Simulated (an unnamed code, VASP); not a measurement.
# Two plane-wave programs on Mg

The input INCAR:

```
SYSTEM = Mg
ALGO = Normal
EDIFF = 1E-6
EDIFFG = -0.04
ENCUT = 600
GGA = PS
IBRION = 2
ISIF = 3
ISMEAR = 0
LASPH = .True.
LCHARG = .False.
LREAL = .False.
LWAVE = .False.
NELM = 60
NSW = 90
PREC = Accurate
SIGMA = 0.1
```

File KPOINTS:

```
k-points
0
Gamma
  3 3 3
  0 0 0
```

POSCAR

```
Mg
1.0
    3.6449664690      2.1044223721      6.2161336964
   -3.6449664690      2.1044223721      6.2161336964
    0.0000000000     -4.2088447441      6.2161336964
Mg
12
Direct
    0.0101900000      0.6536100000      0.0101900000
    0.0101900000      0.0101900000      0.6536100000
    0.6536100000      0.0101900000      0.0101900000
    0.9898100000      0.3463900000      0.9898100000
    0.3463900000      0.9898100000      0.9898100000
    0.9898100000      0.9898100000      0.3463900000
    0.2211800000      0.6306000000      0.2211800000
    0.2211800000      0.2211800000      0.6306000000
    0.6306000000      0.2211800000      0.2211800000
    0.7788200000      0.3694000000      0.7788200000
    0.3694000000      0.7788200000      0.7788200000
    0.7788200000      0.7788200000      0.3694000000
```

Input for the unnamed code:

```yaml
crystal:
  lattice:
    - [3.644966469, 2.1044223721, 6.2161336964]
    - [-3.644966469, 2.1044223721, 6.2161336964]
    - [0.0, -4.2088447441, 6.2161336964]
  atoms:
    - { symbol: Mg, position: [0.01019, 0.65361, 0.01019] }
    - { symbol: Mg, position: [0.01019, 0.01019, 0.65361] }
    - { symbol: Mg, position: [0.65361, 0.01019, 0.01019] }
    - { symbol: Mg, position: [0.98981, 0.34639, 0.98981] }
    - { symbol: Mg, position: [0.34639, 0.98981, 0.98981] }
    - { symbol: Mg, position: [0.98981, 0.98981, 0.34639] }
    - { symbol: Mg, position: [0.22118, 0.6306, 0.22118] }
    - { symbol: Mg, position: [0.22118, 0.22118, 0.6306] }
    - { symbol: Mg, position: [0.6306, 0.22118, 0.22118] }
    - { symbol: Mg, position: [0.77882, 0.3694, 0.77882] }
    - { symbol: Mg, position: [0.3694, 0.77882, 0.77882] }
    - { symbol: Mg, position: [0.77882, 0.77882, 0.3694] }
basis:
  ecutwfc: 420
kpoints:
  mp_grid: { grid: [3, 3, 3] }
hamiltonian:
  xc: pbesol
scf:
  occupations: { method: gaussian, width: 0.1 }
  lower_state_search: "off"
output:
  forces: true
  stress: true
  eigenvalues: true
relax:
  adjacent_minimum: "off"
  f_tol: 0.04
  max_steps: 70
  cell: { stress_tol: 0.4 }
```

Alike in both runs: task relaxation of cell and atoms; functional PBEsol; k mesh 3 × 3 × 3; occupations gaussian, width 0.1 eV; no spin polarisation.

|  | VASP | unnamed code |
| --- | --- | --- |
| version | VASP 6.6.1 | unnamed code |
| potentials or method | VASP PAW PBE potentials, release 64 (Mg), cutoff 600 eV | scalar-relativistic, plane waves, PAW |
| valence electrons in the cell | 24 | 120 |

The unnamed code gave:

```
gap on the k mesh at the Fermi level, each at its own relaxed structure (eV) : none
relaxed volume (Å³/atom)                                                     : 30.40
relaxed length of the cell vector where the two differ most in proportion (Å)              : 8.619
```

Q: Which values does VASP return?

A: gap on the k mesh at the Fermi level, each at its own relaxed structure (eV): none; relaxed volume (Å³/atom): 30.67; relaxed length of the cell vector where the two differ most in proportion (Å): 8.829.

VASP's potentials were made for PBE, not for PBEsol. A gap of «none» marks a metal or a gap that the smearing closes. VASP's potentials hold 24 valence electrons a cell and the unnamed code's 120, so a difference there can come from the potentials and not from the codes.

Noted on VASP's run: the volume moved by over 15 %.
